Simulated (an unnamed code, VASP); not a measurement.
WSe2: VASP beside the unnamed code

```xyz
3
Lattice="2.9511 0.0000 0.0000 -1.4755 3.1237 0.0000 0.0000 0.0000 7.0056" Properties=species:S:1:pos:R:3 pbc="T T T"
W     0.0000    0.0000    0.0000
Se    0.0000    2.0824    1.6852
Se    0.0000    2.0824    5.3204
```

Change from the starting cell: strain +e along x and -e along y -0.1000, strain +e along z and -e/2 along x and y +0.0000.

Alike in both runs: task single point; functional PBE; dispersion D3(BJ); k mesh 9 × 9 × 4; occupations gaussian, width 0.05 eV; no spin polarisation.

|  | VASP | unnamed code |
| --- | --- | --- |
| version | VASP 6.6.1 | unnamed code |
| potentials or method | VASP PAW PBE potentials, release 64 (W_sv, Se) | scalar-relativistic, plane waves, PAW |
| plane-wave cutoff (eV) | 520 | 420 |
| valence electrons in the cell | 26 | 46 |

|  | VASP | unnamed code | unnamed code less VASP |
| --- | --- | --- | --- |
| gap on the k mesh at the Fermi level (eV) | 0.51 | 0.51 | +0.001 |
| least direct gap on the mesh (eV) | 1.33 | 1.33 | +0.003 |
| pressure (GPa) | 5.1 | 4.8 | -0.34 |
| traceless stress, the component that is largest in VASP (GPa) | 20.57 | 20.55 | -0.018 |
| rms of the force components (eV/Å) | 0.441 | 0.428 | -0.0129 |

Atom by atom the forces differ by 0.025 eV/Å (rms over components). VASP's potentials hold 26 valence electrons a cell and the unnamed code's 46, so a difference there can come from the potentials and not from the codes.

Neither program's run includes spin-orbit coupling.

Run times:

|  | VASP | unnamed code |
| --- | --- | --- |
| wall time | not given | 24 s |
| run on | 1 core | 1 thread |
| processor | AMD EPYC 9R45 (Zen 5) | Arm Neoverse N1 |
| launch command | `mpirun -np 1 vasp_std > vasp.out` | `dft run input.yaml --threads 1 --pin off --max-ram 2048MiB --backend cpu --events-out ev --progress --plain --runs-dir out` |

Each run was timed once on a shared host, so it is rough. A time includes anything else that the run computed. The unnamed code was a development build. These times show the scale of the cost.
